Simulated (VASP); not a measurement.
# Al (Im-3m) in VASP: single point with r2SCAN

Aim: the single point of Al with r2SCAN.

Program: VASP 6.6.1. These are calculated values, not measurements. Logs are shortened: lines on timing, memory, paths and dates and some standing lists are left out, and cuts for length are marked.

### Step 1. The cell of the first run

It takes space group Im-3m (No. 229, cubic). Conventional cell: a = 3.214 Å, b = 3.214 Å, c = 3.214 Å, α = 90.00°, β = 90.00°, γ = 90.00°. Within 3.7 Å of Al (site symmetry m-3m) lie 14 Al at 2.78 to 3.21 Å.

This isn't the form of Al at room conditions, which is fcc.

### Step 2. Single point, r2SCAN

POSCAR reads:

```
Al
1.0
   -1.6070005753      1.6070005753      1.6070005753
    1.6070005753     -1.6070005753      1.6070005753
    1.6070005753      1.6070005753     -1.6070005753
Al
1
Direct
    0.0000000000      0.0000000000      0.0000000000
```

INCAR.step1 reads:

```
  PREC = Accurate
  ENCUT = 550
  ISMEAR = 0
  SIGMA = 0.1
  LREAL = F
  LASPH = T
  NELM = 120
  NBANDS = 8
  GGA = PE
  ALGO = Normal
  EDIFF = 1E-5
  LWAVE = T
  LCHARG = F
  GGA_COMPAT = F
```

INCAR.step2 reads:

```
  PREC = Accurate
  ENCUT = 550
  EDIFF = 1E-6
  ISMEAR = 0
  SIGMA = 0.1
  LREAL = F
  LASPH = T
  NELM = 120
  ALGO = Normal
  ISIF = 2
  LWAVE = F
  LCHARG = F
  METAGGA = R2SCAN
  LMIXTAU = T
  NBANDS = 8
  ISTART = 1
  GGA_COMPAT = F
```

KPOINTS reads:

```
regular mesh
0
Gamma
  8 8 8
```

Potentials or basis: VASP PAW PBE potentials, release 64 (Al).

Command:

```console
cat potpaw_PBE.64/Al/POTCAR > POTCAR
cp INCAR.step1 INCAR
mpirun -np 1 vasp_std > vasp.out
cp INCAR.step2 INCAR
mpirun -np 1 vasp_std > vasp.out
```

OUTCAR:

```text
PREC = Accurate
   ENCUT = 550
   EDIFF = 1E-6
   ISMEAR = 0
   LREAL = F
   LASPH = T
   NELM = 120
   ISIF = 2
   METAGGA = R2SCAN
   ISTART = 1

 ion  position               nearest neighbor table
   1  0.000  0.000  0.000-

  LATTYP: Found a body centered cubic cell.
 ALAT       =     3.2140011506

  Lattice vectors:

 A1 = (  -1.6070005753,   1.6070005753,   1.6070005753)
 A2 = (   1.6070005753,  -1.6070005753,   1.6070005753)
 A3 = (   1.6070005753,   1.6070005753,  -1.6070005753)

Analysis of symmetry for initial positions (statically):
=====================================================================
 Subroutine PRICEL returns:
 Original cell was already a primitive cell.

 Routine SETGRP: Setting up the symmetry group for a
 body centered cubic supercell.

 Subroutine GETGRP returns: Found 48 space group operations
 (whereof 48 operations were pure point group operations)
 out of a pool of 48 trial point group operations.

The static configuration has the point symmetry O_h .

Analysis of symmetry for dynamics (positions and initial velocities):
=====================================================================
 Subroutine PRICEL returns:
 Original cell was already a primitive cell.

 Routine SETGRP: Setting up the symmetry group for a
 body centered cubic supercell.

 Subroutine GETGRP returns: Found 48 space group operations
 (whereof 48 operations were pure point group operations)
 out of a pool of 48 trial point group operations.

The dynamic configuration has the point symmetry O_h .

 Subroutine INISYM returns: Found 48 space group operations
 (whereof 48 operations are pure point group operations),
 and found     1 'primitive' translations

----------------------------------------------------------------------------------------

                                     Primitive cell

  volume of cell :      16.6000

  direct lattice vectors                    reciprocal lattice vectors
    -1.607000575  1.607000575  1.607000575     0.000000000  0.311138657  0.311138657
     1.607000575 -1.607000575  1.607000575     0.311138657  0.000000000  0.311138657
     1.607000575  1.607000575 -1.607000575     0.311138657  0.311138657  0.000000000

  length of vectors
     2.783406644  2.783406644  2.783406644     0.440016508  0.440016508  0.440016508

  position of ions in fractional coordinates (direct lattice)
     0.000000000  0.000000000  0.000000000

  ion indices of the primitive-cell ions
   primitive index   ion index
                 1           1

----------------------------------------------------------------------------------------

 KPOINTS: regular mesh

Automatic generation of k-mesh.
 Grid dimensions read from file:
 generate k-points for:    8    8    8

 Generating k-lattice:

  Cartesian coordinates                     Fractional coordinates (reciprocal lattice)
     0.000000000  0.038892332  0.038892332     0.125000000  0.000000000  0.000000000
     0.038892332  0.000000000  0.038892332     0.000000000  0.125000000  0.000000000
     0.038892332  0.038892332  0.000000000     0.000000000  0.000000000  0.125000000

  Length of vectors
     0.055002063  0.055002063  0.055002063

  Shift w.r.t. Gamma in fractional coordinates (k-lattice)
     0.000000000  0.000000000  0.000000000

 Subroutine IBZKPT returns following result:
 ===========================================

 Found     29 irreducible k-points:

 Following reciprocal coordinates:
            Coordinates               Weight
  0.000000  0.000000  0.000000      1.000000
  0.125000  0.000000  0.000000     12.000000
  0.250000  0.000000  0.000000     12.000000
  0.375000  0.000000  0.000000     12.000000
  0.500000  0.000000  0.000000      6.000000
  0.125000  0.125000  0.000000     24.000000
[... 16 lines left out ...]
 -0.250000  0.250000  0.250000      6.000000
 -0.375000  0.375000  0.250000     24.000000
 [... further k-points ...]
   k-points           NKPTS =     29   k-points in BZ     NKDIM =     29   number of bands    NBANDS=      8
   number of dos      NEDOS =    301   number of ions     NIONS =      1
   total plane-waves  NPLWV =  13824
   dimension x,y,z NGX =    24 NGY =   24 NGZ =   24
   dimension x,y,z NGXF=    48 NGYF=   48 NGZF=   48
   ions per type =               1
   NGX,Y,Z   is equivalent  to a cutoff of  14.33, 14.33, 14.33 a.u.
   NGXF,Y,Z  is equivalent  to a cutoff of  28.67, 28.67, 28.67 a.u.
 SYSTEM =  unknown system
   PREC   = accura    normal or accurate (medium, high low for compatibility)
   ISTART =      1    job   : 0-new  1-cont  2-samecut
   ICHARG =      0    charge: 1-file 2-atom 10-const
   ISPIN  =      1    spin polarized calculation?
   LNONCOLLINEAR =      F non collinear calculations
   LSORBIT =      F    spin-orbit coupling
   LASPH  =      T    aspherical Exc in radial PAW
   ENCUT  =  550.0 eV  40.42 Ry    6.36 a.u.   5.32  5.32  5.32*2*pi/ulx,y,z
   NELM   =    120;   NELMIN=  2; NELMDL=  0     # of ELM steps
   EDIFF  = 0.1E-05   stopping-criterion for ELM
   LREAL  =      F    real-space projection
   EDIFFG = 0.1E-04   stopping-criterion for IOM
   NSW    =      0    number of steps for IOM
   IBRION =     -1    ionic relax: 0-MD 1-quasi-New 2-CG
   NFREE  =      0    steps in history (QN), initial steepest desc. (CG)
   ISIF   =      2    stress and relaxation
   ISYM   =      2    0-nonsym 1-usesym 2-fastsym
   POTIM  = 0.5000    time-step for ionic-motion
   TEBEG  =    0.0;   TEEND  =   0.0 temperature during run
   PSTRESS=    0.0 pullay stress
   NELECT =       3.0000    total number of electrons
   NUPDOWN=      -1.0000    fix difference up-down
   EMIN   =  10.00;   EMAX   =-10.00  energy-range for DOS
   EFERMI =   0.00;   METHOD = LEGACY
   ISMEAR =     0;   SIGMA  =   0.10  broadening in eV -4-tet -1-fermi 0-gaus
   EFERMI_NEDOS =   21; number of points for ismear=-14 and -15
   IALGO  =     38    algorithm
   IMIX   =      4    mixing-type and parameters
     AMIX     =   0.40;   BMIX     =  1.00
     AMIX_MAG =   1.60;   BMIX_MAG =  1.00
  volume/ion in A,a.u.               =      16.60       112.02
  Fermi-wavevector in a.u.,A,eV,Ry     =   0.925577  1.749087 11.656013  0.856693
  Thomas-Fermi vector in A             =   2.051446
   LORBIT       =      0    0 simple, 1 ext, 2 COOP (PROOUT), +10 PAW based schemes
   METAGGA = R2SCAN    functional components
   LHFCALC =     F    Hartree Fock is set to
   AEXX    =    0.0000 exact exchange contribution
   IVDW    =     0    specifies the selected vdW correction
   LEPSILON=     F    determine dielectric tensor
   LRPA    =     F    only Hartree local field effects (RPA)
 non-spin polarized calculation
 Gauss-broadening in eV      SIGMA  =   0.10
  energy-cutoff  :      550.00
  volume of cell :       16.60
 maximum number of plane-waves:       496
 NGX is ok and might be reduce to    24

 number of electron       3.0000000 magnetization

 Free energy of the ion-electron system (eV)
  ---------------------------------------------------
  ext. energy  EPLUGINS =         0.00000000
  ---------------------------------------------------
  free energy    TOTEN  =        -6.58089744 eV

  energy without entropy =       -6.57348733  energy(sigma->0) =       -6.57719238

 E-fermi :   8.1259     XC(G=0): -10.9013

 val. band max:        7.8959971298   @ k =   0.5000   0.5000   0.3750
 cond. band min:       8.1348530731   @ k =  -0.3750   0.3750   0.1250
 fundamental gap:      0.2388559433
 Fermi energy:         8.1258991885

 k-point     1 :       0.0000    0.0000    0.0000
  band No.  band energies     occupation
      1      -3.8492      2.00000
      2      21.9668      0.00000
      3      21.9668      0.00000
      4      21.9668      0.00000
      5      23.7892      0.00000
      6      23.7892      0.00000
      7      23.7892      0.00000
      8      25.1853      0.00000

 k-point     2 :       0.1250    0.0000    0.0000
  band No.  band energies     occupation
      1      -3.3729      2.00000
      2      17.9389      0.00000
      3      20.0613      0.00000
      4      20.4462      0.00000
      5      22.1437      0.00000
      6      23.2372      0.00000
      7      25.0169      0.00000
      8      25.5505      0.00000

 k-point     3 :       0.2500    0.0000    0.0000
  band No.  band energies     occupation
      1      -1.9533      2.00000
      2      12.5268      0.00000
      3      18.2239      0.00000
      4      18.4140      0.00000
      5      20.1984      0.00000
      6      21.6631      0.00000
      7      26.6423      0.00000
      8      26.7601      0.00000

 k-point     4 :       0.3750    0.0000    0.0000
  band No.  band energies     occupation
      1       0.3809      2.00000
      2       7.7017      2.00000
      3      17.0867      0.00000
      4      17.1116      0.00000
      5      18.9738      0.00000
      6      20.5668      0.00000
      7      28.3777      0.00000
      8      29.1478      0.00000

 k-point     5 :       0.5000    0.0000    0.0000
  band No.  band energies     occupation
      1       3.2763      2.00000
      2       3.9696      2.00000
      3      16.6349      0.00000
      4      16.7413      0.00000
      5      18.5616      0.00000
      6      20.1735      0.00000
      7      29.8474      0.00000
      8      31.2788      0.00000

 k-point     6 :       0.1250    0.1250    0.0000
  band No.  band energies     occupation
      1      -2.4250      2.00000
      2      15.2301      0.00000
      3      15.7473      0.00000
      4      18.7950      0.00000
      5      22.5371      0.00000
      6      22.8556      0.00000
      7      26.0304      0.00000
      8      26.3052      0.00000

 k-point     7 :       0.2500    0.1250    0.0000
  band No.  band energies     occupation
      1      -0.5477      2.00000
      2      10.3284      0.00000
      3      13.8328      0.00000
      4      17.2614      0.00000
      5      21.2164      0.00000
      6      23.6189      0.00000
      7      25.7332      0.00000
      8      29.5935      0.00000
[... 133 lines left out ...]
 k-point    20 :      -0.3750    0.5000    0.1250
  band No.  band energies     occupation
      1       3.1217      2.00000
      2       6.7894      2.00000
      3      10.3886      0.00000
      4      17.7135      0.00000
      5      20.3462      0.00000
      6      21.5403      0.00000
      7      24.3517      0.00000
      8      28.8122      0.00000

 k-point    21 :      -0.3750   -0.3750    0.1250
  band No.  band energies     occupation
      1       5.9468      2.00000
      2       5.9468      2.00000
      3       7.1812      2.00000
      4      19.8494      0.00000
      5      20.3108      0.00000
      6      20.3108      0.00000
      7      22.2566      0.00000
      8      33.1272      0.00000

 k-point    22 :       0.2500    0.2500    0.2500
  band No.  band energies     occupation
      1       6.8344      2.00000
      2       6.8344      2.00000
      3       6.8344      2.00000
      4       8.7232      0.00000
      5      31.0918      0.00000
      6      31.0918      0.00000
      7      32.3755      0.00000
      8      32.3755      0.00000

 k-point    23 :      -0.2500    0.2500    0.2500
  band No.  band energies     occupation
      1      -0.0813      2.00000
      2      13.3072      0.00000
      3      13.3072      0.00000
      4      14.7878      0.00000
      5      16.7151      0.00000
      6      25.6637      0.00000
      7      27.0319      0.00000
      8      28.1127      0.00000

 k-point    24 :      -0.3750    0.3750    0.2500
  band No.  band energies     occupation
      1       2.2225      2.00000
      2       9.3927      0.00000
      3      12.0531      0.00000
      4      14.2401      0.00000
      5      17.1231      0.00000
      6      23.3701      0.00000
      7      25.4721      0.00000
      8      28.7235      0.00000

 [... further k-points ...]

------------------------ aborting loop because EDIFF is reached ----------------------------------------

  FORCE on cell =-STRESS in cart. coord.  units (eV):
  Direction    XX          YY          ZZ          XY          YZ          ZX
  --------------------------------------------------------------------------------------
  -------------------------------------------------------------------------------------
  Total       -0.2150072     -0.2150072     -0.2150072     -0.0000000      0.0000000     -0.0000000
  in kB      -20.7517868    -20.7517868    -20.7517868     -0.0000000      0.0000000     -0.0000000
  external PRESSURE =     -20.7517868 kB  Pullay stress =       0.0000000 kB

 VOLUME and BASIS-vectors are now :
 -----------------------------------------------------------------------------
  energy-cutoff  :      550.00
  volume of cell :       16.60
      direct lattice vectors                 reciprocal lattice vectors
    -1.607000575  1.607000575  1.607000575     0.000000000  0.311138657  0.311138657
     1.607000575 -1.607000575  1.607000575     0.311138657  0.000000000  0.311138657
     1.607000575  1.607000575 -1.607000575     0.311138657  0.311138657  0.000000000

 POSITION                                       TOTAL-FORCE (eV/Angst)
 -----------------------------------------------------------------------------------
      0.00000      0.00000      0.00000         0.000000     -0.000000      0.000000
 -----------------------------------------------------------------------------------
    total drift:                                0.000000      0.000000     -0.000000

  FREE ENERGIE OF THE ION-ELECTRON SYSTEM (eV)
  ---------------------------------------------------
  free  energy   TOTEN  =        -6.5808974377 eV

  energy  without entropy=       -6.5734873296  energy(sigma->0) =       -6.57719238
```

Run time: 19 s. Hardware: 1 thread of Intel Xeon 8481C, shared host; peak memory 0.13 GiB.

Results:

- Free energy: -6.5809 eV
- Pressure: -2.1 GPa
- Band gap on the k mesh: zero (an odd number of electrons rules out a gap without spin polarisation)

Caveat: the PAW data sets were made with another functional, which shifts forces and pressure a little.

The gap in the log of VASP goes by the Fermi energy; the results here count the filled bands.